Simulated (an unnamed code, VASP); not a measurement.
**AgI2 in VASP and in the unnamed code**

File INCAR:

```
SYSTEM = AgI2
PREC = Accurate
ENCUT = 520
EDIFF = 1E-6
ISMEAR = 0
SIGMA = 0.1
LREAL = .False.
LASPH = .True.
NELM = 100
ALGO = Normal
ISIF = 2
LWAVE = .False.
LCHARG = .False.
GGA = PE
IVDW = 12
NBANDS = 20
```

Contents of KPOINTS:

```
regular mesh
0
Gamma
  12 12 8
  0 0 0
```

File POSCAR:

```
AgI2
1.0
    4.2595214354      0.0000000000      0.0000000000
   -2.1297607177      3.6888537711      0.0000000000
    0.0000000000      0.0000000000      5.8575391087
Ag I
1 2
Direct
    0.0000000000      0.0000000000      0.0000000000
    0.3333333333      0.6666666667      0.2743120400
    0.6666666667      0.3333333333      0.7256879600
```

Input for the unnamed code:

```yaml
crystal:
  lattice:
    - [4.2595214354, 0.0, 0.0]
    - [-2.1297607177, 3.6888537711, 0.0]
    - [0.0, 0.0, 5.8575391087]
  atoms:
    - { symbol: Ag, position: [0.0, 0.0, 0.0] }
    - { symbol: I, position: [0.3333333333, 0.6666666667, 0.27431204] }
    - { symbol: I, position: [0.6666666667, 0.3333333333, 0.72568796] }
basis:
  ecutwfc: 420
kpoints:
  mp_grid: { grid: [12, 12, 8] }
  band_path:
    path:
      - [[0.0, 0.0, 0.0], [0.5, 0.0, 0.0], [0.33333333, 0.33333333, 0.0], [0.0, 0.0, 0.0], [0.0, 0.0, 0.5], [0.5, 0.0, 0.5], [0.33333333, 0.33333333, 0.5], [0.0, 0.0, 0.5]]
      - [[0.5, 0.0, 0.5], [0.5, 0.0, 0.0]]
      - [[0.33333333, 0.33333333, 0.5], [0.33333333, 0.33333333, 0.0]]
    npoints: 14
hamiltonian:
  xc: pbe
  dispersion: d3bj
scf:
  occupations: { method: gaussian, width: 0.1 }
  n_extra_bands: 7
output:
  forces: true
  stress: true
  eigenvalues: true
  populations: true
  dos: { projected: true, de: 0.02, nscf_kmesh: { grid: [15, 15, 10] } }
  bader: true
```

Alike in both runs: task single point; functional PBE; dispersion D3(BJ); k mesh 12 × 12 × 8; occupations gaussian, width 0.1 eV; no spin polarisation.

|  | VASP | unnamed code |
| --- | --- | --- |
| version | VASP 6.6.1 | unnamed code |
| potentials or method | VASP PAW PBE potentials, release 64 (Ag, I), cutoff 520 eV | scalar-relativistic, plane waves, PAW |
| valence electrons in the cell | 25 | 53 |

```tsv
	VASP	unnamed code	unnamed code less VASP
gap on the k mesh at the Fermi level (eV)	none	none	-
pressure (GPa)	0.0	0.0	+0.04
```

A gap of «none» marks a metal or a gap that the smearing closes. VASP's potentials hold 25 valence electrons a cell and the unnamed code's 53, so a difference there can come from the potentials and not from the codes.

Neither program's run includes spin-orbit coupling.

Cost of the runs:

- unnamed code: 48 s of wall time on 1 thread of an Intel Xeon 6975P-C (Granite Rapids), started by `dft run input.yaml --threads 1 --pin off --max-ram 2048MiB --backend cpu --events-out ev --progress --plain --runs-dir out`.

Each run was timed once on a shared host, so it is rough. A time includes anything else that the run computed. The unnamed code was a development build.
